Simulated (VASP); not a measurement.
# MgB2 (P6/mmm) in VASP: single point with PBEsol

Aim: the single point of MgB2 with PBEsol.

Program: VASP 6.6.1. These are calculated values, not measurements. Logs are shortened: lines on timing, memory, paths and dates and some standing lists are left out, and cuts for length are marked.

## Step 1: The cell of the first run

The structure is hexagonal, space group P6/mmm (No. 191). The conventional cell has a = 3.062 Å, b = 3.062 Å, c = 3.504 Å, α = 90.00°, β = 90.00°, γ = 120.00°. Mg (site symmetry 6/mmm) has 12 B at 2.49 Å and 6 Mg at 3.06 Å within 3.3 Å. Within 2.3 Å of B (site symmetry -6m2) lie 3 B at 1.77 Å.

## Step 2: Single point, PBEsol

The input, POSCAR:

```
MgB2
1.0
    3.0617870694      0.0000000000      0.0000000000
   -1.5308935347      2.6515853831      0.0000000000
    0.0000000000      0.0000000000      3.5043257982
Mg B
1 2
Direct
    0.0000000000      0.0000000000      0.0000000000
    0.3333333333      0.6666666667      0.5000000000
    0.6666666667      0.3333333333      0.5000000000
```

The input, INCAR.step1:

```
PREC = Accurate
ENCUT = 520
EDIFF = 1E-6
ISMEAR = 0
SIGMA = 0.1
LREAL = False
LASPH = True
NELM = 120
ALGO = Normal
ISIF = 2
LWAVE = False
LCHARG = True
GGA = PS
NBANDS = 11
GGA_COMPAT = False
NEDOS = 2001
LORBIT = 11
```

The input, KPOINTS.step1:

```
regular mesh
0
Gamma
  15 15 12
```

The input, INCAR.step2:

```
PREC = Accurate
ENCUT = 520
EDIFF = 1E-6
ISMEAR = -5
SIGMA = 0.1
LREAL = False
LASPH = True
NELM = 120
ALGO = Normal
ISIF = 2
LWAVE = False
LCHARG = False
GGA = PS
LORBIT = 10
NEDOS = 1001
ICHARG = 11
GGA_COMPAT = False
```

The input, KPOINTS.step2:

```
regular mesh
0
Gamma
  23 23 18
```

Potentials or basis: VASP PAW PBE potentials, release 64 (Mg, B).

Started as:

```sh
$ cat potpaw_PBE.64/Mg/POTCAR potpaw_PBE.64/B/POTCAR > POTCAR
$ cp INCAR.step1 INCAR
$ cp KPOINTS.step1 KPOINTS
$ mpirun -np 1 vasp_std > vasp.out
$ cp INCAR.step2 INCAR
$ cp KPOINTS.step2 KPOINTS
$ mpirun -np 1 vasp_std > vasp.out
```

OUTCAR:

```text
PREC = Accurate
   ENCUT = 520
   EDIFF = 1E-6
   ISMEAR = -5
   LREAL = False
   LASPH = True
   NELM = 120
   ISIF = 2
   GGA = PS
   LORBIT = 10
   ICHARG = 11

 ion  position               nearest neighbor table
   1  0.000  0.000  0.000-   2 2.49   3 2.49   2 2.49   3 2.49   3 2.49   3 2.49   2 2.49   2 2.49
                             3 2.49   3 2.49   2 2.49   2 2.49
   2  0.333  0.667  0.500-   3 1.77   3 1.77   3 1.77   1 2.49   1 2.49   1 2.49   1 2.49   1 2.49
                             1 2.49
   3  0.667  0.333  0.500-   2 1.77   2 1.77   2 1.77   1 2.49   1 2.49   1 2.49   1 2.49   1 2.49
                             1 2.49

  LATTYP: Found a hexagonal cell.
 ALAT       =     3.0617870694
 C/A-ratio  =     1.1445360891

  Lattice vectors:

 A1 = (   3.0617870694,   0.0000000000,   0.0000000000)
 A2 = (  -1.5308935347,   2.6515853831,   0.0000000000)
 A3 = (   0.0000000000,   0.0000000000,   3.5043257982)

Analysis of symmetry for initial positions (statically):
=====================================================================
 Subroutine PRICEL returns:
 Original cell was already a primitive cell.

 Routine SETGRP: Setting up the symmetry group for a
 hexagonal supercell.

 Subroutine GETGRP returns: Found 24 space group operations
 (whereof 24 operations were pure point group operations)
 out of a pool of 24 trial point group operations.

The static configuration has the point symmetry D_6h.

Analysis of symmetry for dynamics (positions and initial velocities):
=====================================================================
 Subroutine PRICEL returns:
 Original cell was already a primitive cell.

 Routine SETGRP: Setting up the symmetry group for a
 hexagonal supercell.

 Subroutine GETGRP returns: Found 24 space group operations
 (whereof 24 operations were pure point group operations)
 out of a pool of 24 trial point group operations.

The dynamic configuration has the point symmetry D_6h.

 Subroutine INISYM returns: Found 24 space group operations
 (whereof 24 operations are pure point group operations),
 and found     1 'primitive' translations

----------------------------------------------------------------------------------------

                                     Primitive cell

  volume of cell :      28.4502

  direct lattice vectors                    reciprocal lattice vectors
     3.061787069  0.000000000  0.000000000     0.326606644  0.188566434  0.000000000
    -1.530893535  2.651585383  0.000000000     0.000000000  0.377132868  0.000000000
     0.000000000  0.000000000  3.504325798     0.000000000  0.000000000  0.285361595

  length of vectors
     3.061787069  3.061787069  3.504325798     0.377132868  0.377132868  0.285361595

  position of ions in fractional coordinates (direct lattice)
     0.000000000  0.000000000  0.000000000
     0.333333333  0.666666667  0.500000000
     0.666666667  0.333333333  0.500000000

  ion indices of the primitive-cell ions
   primitive index   ion index
                 1           1
                 2           2
                 3           3

----------------------------------------------------------------------------------------

 KPOINTS: regular mesh

Automatic generation of k-mesh.
 Grid dimensions read from file:
 generate k-points for:   23   23   18

 Generating k-lattice:

  Cartesian coordinates                     Fractional coordinates (reciprocal lattice)
     0.014200289  0.008198541  0.000000000     0.043478261  0.000000000  0.000000000
     0.000000000  0.016397081  0.000000000     0.000000000  0.043478261  0.000000000
     0.000000000  0.000000000  0.015853422     0.000000000  0.000000000  0.055555556

  Length of vectors
     0.016397081  0.016397081  0.015853422

  Shift w.r.t. Gamma in fractional coordinates (k-lattice)
     0.000000000  0.000000000  0.000000000

 TETIRR: Found   9729 inequivalent tetrahedra from    57132

 Subroutine IBZKPT returns following result:
 ===========================================

 Found    560 irreducible k-points:

 Following reciprocal coordinates:
            Coordinates               Weight
  0.000000  0.000000  0.000000      1.000000
  0.043478 -0.000000  0.000000      6.000000
  0.086957  0.000000  0.000000      6.000000
  0.130435  0.000000  0.000000      6.000000
  0.173913  0.000000  0.000000      6.000000
  0.217391  0.000000  0.000000      6.000000
[... 16 lines left out ...]
  0.478261  0.043478  0.000000      6.000000
  0.086957  0.086957  0.000000      6.000000
 [... further k-points ...]
   k-points           NKPTS =    560   k-points in BZ     NKDIM =    560   number of bands    NBANDS=      8
   number of dos      NEDOS =   1001   number of ions     NIONS =      3
   total plane-waves  NPLWV =  16128
   dimension x,y,z NGX =    24 NGY =   24 NGZ =   28
   dimension x,y,z NGXF=    48 NGYF=   48 NGZF=   56
   ions per type =               1   2
   NGX,Y,Z   is equivalent  to a cutoff of  13.03, 13.03, 13.28 a.u.
   NGXF,Y,Z  is equivalent  to a cutoff of  26.06, 26.06, 26.57 a.u.
 SYSTEM =  unknown system
   PREC   = accura    normal or accurate (medium, high low for compatibility)
   ISTART =      0    job   : 0-new  1-cont  2-samecut
   ICHARG =     11    charge: 1-file 2-atom 10-const
   ISPIN  =      1    spin polarized calculation?
   LNONCOLLINEAR =      F non collinear calculations
   LSORBIT =      F    spin-orbit coupling
   LASPH  =      T    aspherical Exc in radial PAW
   ENCUT  =  520.0 eV  38.22 Ry    6.18 a.u.   5.69  5.69  6.52*2*pi/ulx,y,z
   NELM   =    120;   NELMIN=  2; NELMDL=  0     # of ELM steps
   EDIFF  = 0.1E-05   stopping-criterion for ELM
   LREAL  =      F    real-space projection
   EDIFFG = 0.1E-04   stopping-criterion for IOM
   NSW    =      0    number of steps for IOM
   IBRION =     -1    ionic relax: 0-MD 1-quasi-New 2-CG
   NFREE  =      0    steps in history (QN), initial steepest desc. (CG)
   ISIF   =      2    stress and relaxation
   ISYM   =      2    0-nonsym 1-usesym 2-fastsym
   POTIM  = 0.5000    time-step for ionic-motion
   TEBEG  =    0.0;   TEEND  =   0.0 temperature during run
   PSTRESS=    0.0 pullay stress
   NELECT =       8.0000    total number of electrons
   NUPDOWN=      -1.0000    fix difference up-down
   EMIN   =  10.00;   EMAX   =-10.00  energy-range for DOS
   EFERMI =   0.00;   METHOD = LEGACY
   ISMEAR =    -5;   SIGMA  =   0.10  broadening in eV -4-tet -1-fermi 0-gaus
   EFERMI_NEDOS =   21; number of points for ismear=-14 and -15
   IALGO  =     38    algorithm
   IMIX   =      4    mixing-type and parameters
     AMIX     =   0.40;   BMIX     =  1.00
     AMIX_MAG =   1.60;   BMIX_MAG =  1.00
  volume/ion in A,a.u.               =       9.48        64.00
  Fermi-wavevector in a.u.,A,eV,Ry     =   1.072531  2.026789 15.651087  1.150322
  Thomas-Fermi vector in A             =   2.208304
   LORBIT       =     10    0 simple, 1 ext, 2 COOP (PROOUT), +10 PAW based schemes
   GGA     = PS    functional components
   LHFCALC =     F    Hartree Fock is set to
   AEXX    =    0.0000 exact exchange contribution
   IVDW    =     0    specifies the selected vdW correction
   LEPSILON=     F    determine dielectric tensor
   LRPA    =     F    only Hartree local field effects (RPA)
 non-spin polarized calculation
 Fermi weights with tetrahedron method with Bloechl corrections
  energy-cutoff  :      520.00
  volume of cell :       28.45
 maximum number of plane-waves:       781
 NGX is ok and might be reduce to    24

 number of electron       8.0000000 magnetization

 Free energy of the ion-electron system (eV)
  ---------------------------------------------------
  ext. energy  EPLUGINS =         0.00000000
  ---------------------------------------------------
  free energy    TOTEN  =       -16.22323564 eV

  energy without entropy =      -16.22323564  energy(sigma->0) =      -16.22323564

 E-fermi :   5.3181     XC(G=0): -11.0729

 val. band max:        5.3529104332   @ k =   0.0435   0.0435   0.1667
 cond. band min:       5.2877739526   @ k =   0.3913   0.2174   0.2778
 fundamental gap:     -0.0651364806
 Fermi energy:         5.3180587824

 k-point     1 :       0.0000    0.0000    0.0000
  band No.  band energies     occupation
      1      -7.1796      2.00000
      2       2.3463      2.00000
      3       5.7493      0.00000
      4       5.7493      0.00000
      5       6.9859      0.00000
      6      11.7374      0.00000
      7      11.7374      0.00000
      8      13.7215      0.00000

 k-point     2 :       0.0435   -0.0000    0.0000
  band No.  band energies     occupation
      1      -7.1464      2.00000
      2       2.3788      2.00000
      3       5.5717     -0.05389
      4       5.6644      0.00000
      5       7.0143      0.00000
      6      11.7252      0.00000
      7      11.8901      0.00000
      8      13.7874      0.00000

 k-point     3 :       0.0870    0.0000    0.0000
  band No.  band energies     occupation
      1      -7.0466      2.00000
      2       2.4762      2.00000
      3       5.0814      2.03244
      4       5.4347      0.28632
      5       7.1030      0.00000
      6      11.6508      0.00000
      7      12.3222      0.00000
      8      13.9940      0.00000
[... 210 lines left out ...]
 k-point    23 :       0.4783    0.0435    0.0000
  band No.  band energies     occupation
      1      -3.1943      2.00000
      2      -2.5449      2.00000
      3       3.0022      2.00000
      4       5.5718     -0.11171
      5       8.4437      0.00000
      6       9.4208      0.00000
      7      10.7290      0.00000
      8      12.6373      0.00000

 k-point    24 :       0.0870    0.0870    0.0000
  band No.  band energies     occupation
      1      -6.7812      2.00000
      2       2.7347      2.00000
      3       4.1351      2.00000
      4       4.7600      2.00000
      5       7.3634      0.00000
      6      11.8125      0.00000
      7      12.6860      0.00000
      8      14.1496      0.00000

 [... further k-points ...]

------------------------ aborting loop because EDIFF is reached ----------------------------------------

  FORCE on cell =-STRESS in cart. coord.  units (eV):
  Direction    XX          YY          ZZ          XY          YZ          ZX
  --------------------------------------------------------------------------------------
  -------------------------------------------------------------------------------------
  Total        0.0519398      0.0519398     -0.0722911      0.0000000     -0.0000000      0.0000000
  in kB        2.9250003      2.9250003     -4.0710857      0.0000000     -0.0000000      0.0000000
  external PRESSURE =       0.5929717 kB  Pullay stress =       0.0000000 kB

 VOLUME and BASIS-vectors are now :
 -----------------------------------------------------------------------------
  energy-cutoff  :      520.00
  volume of cell :       28.45
      direct lattice vectors                 reciprocal lattice vectors
     3.061787069  0.000000000  0.000000000     0.326606644  0.188566434  0.000000000
    -1.530893535  2.651585383  0.000000000     0.000000000  0.377132868  0.000000000
     0.000000000  0.000000000  3.504325798     0.000000000  0.000000000  0.285361595

 POSITION                                       TOTAL-FORCE (eV/Angst)
 -----------------------------------------------------------------------------------
      0.00000      0.00000      0.00000        -0.000000      0.000000     -0.000000
     -0.00000      1.76772      1.75216         0.000000     -0.000000     -0.000000
      1.53089      0.88386      1.75216        -0.000000      0.000000      0.000000
 -----------------------------------------------------------------------------------
    total drift:                                0.000000     -0.000000      0.000000

  FREE ENERGIE OF THE ION-ELECTRON SYSTEM (eV)
  ---------------------------------------------------
  free  energy   TOTEN  =       -16.2232356374 eV

  energy  without entropy=      -16.2232356374  energy(sigma->0) =      -16.22323564

 total charge

# of ion       s       p       d       tot
------------------------------------------
    1        0.161   0.183   0.059   0.403
    2        0.688   1.244   0.000   1.932
    3        0.688   1.244   0.000   1.932
--------------------------------------------------
tot          1.537   2.671   0.059   4.268
```

Run time: 2.5 min. Hardware: 1 thread of Intel Xeon 8259CL, shared host; peak memory 0.27 GiB.

What came out:

* Valence electrons inside the program's atomic spheres: Mg 0.40; B 1.93

Caveat: the PAW data sets were made with another functional, which shifts forces and pressure a little.
